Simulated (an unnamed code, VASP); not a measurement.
One calculation of PbSe, two programs

```
Pb Se
1.0
     0.00000    3.16899    3.16899
     3.16899    0.00000    3.16899
     3.16899    3.16899    0.00000
Pb Se
1 1
Direct
  0.00000 0.00000 0.00000
  0.50000 0.50000 0.50000
```

Alike in both runs: task single point; functional PBE; k mesh 6 × 6 × 6; no spin polarisation.

|  | VASP | unnamed code |
| --- | --- | --- |
| version | VASP 6.6.1 | unnamed code |
| potentials or method | VASP PAW PBE potentials, release 64 (Pb_d, Se) | plane waves, PAW |
| plane-wave cutoff (eV) | 500 | 420 |
| occupations | gaussian, width 0.01 eV | fixed |
| valence electrons in the cell | 20 | 30 |

```csv
,VASP,unnamed code,unnamed code less VASP
gap on the k mesh at the Fermi level (eV),0.59,0.59,-0.004
pressure (GPa),-2.4,-2.4,+0.02
```

VASP's potentials hold 20 valence electrons a cell and the unnamed code's 30, so a difference there can come from the potentials and not from the codes.

Neither program's run includes spin-orbit coupling.

Time and hardware:

- unnamed code: 1.5 s of wall time on 2 threads of an Intel Xeon at 2.5 GHz (Skylake/Cascade Lake), started by `dft run input.yaml --threads 2 --pin off --max-ram 3686MiB --backend cpu --events-out ev --progress --plain --runs-dir out`.

Each time is that of a single run on a shared host, so it is rough. A run may also have computed things that aren't shown. The unnamed code was a development build.
